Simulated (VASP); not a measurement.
# Ge: single point with LDA

Ge:

```xyz
2
Lattice="0.0000 2.8108 2.8108 2.8108 0.0000 2.8108 2.8108 2.8108 0.0000" Properties=species:S:1:pos:R:3 pbc="T T T"
Ge    0.0000    0.0000    0.0000
Ge    1.4054    1.4054    1.4054
```

```yaml
Program: VASP 6.6.1
Task: single point
Functional: LDA
Potentials_or_basis: VASP PAW LDA potentials, release 64 (Ge_d)
Cutoff: 500 eV
k_mesh: 12 × 12 × 12
Occupations: gaussian, width 0.1 eV
Spin: no spin polarisation
Dipole_correction: no
Further_INCAR_settings: ALGO = Normal; EDIFF = 1e-06; NBANDS = 21
```

```json
{
 "Pressure": "0.2 GPa",
 "Band gap on the k mesh": "0.03 eV"
}
```

Levels at points of the mesh, in eV from the valence-band top:
| k point | band 11 | band 12 | band 13 | band 14 | band 15 | band 16 | band 17 | band 18 |
| --- | --- | --- | --- | --- | --- | --- | --- | --- |
| (0.00, 0.00, 0.00) | -12.95 | 0.00 | 0.00 | 0.00 | 0.03 | 2.54 | 2.54 | 2.54 |
| (0.50, 0.00, 0.00) | -10.82 | -7.73 | -1.43 | -1.43 | 0.13 | 3.73 | 3.73 | 6.98 |
| (0.50, 0.50, 0.00) | -9.00 | -9.00 | -3.14 | -3.14 | 0.64 | 0.64 | 9.57 | 9.57 |

Wall time 32 s on 1 thread of Intel(R) Xeon(R) Platinum 8488C (Sapphire Rapids), on a shared host, peak memory 0.17 GiB.

Caveat: the smearing spreads over this small gap. A k mesh can miss the band edges.
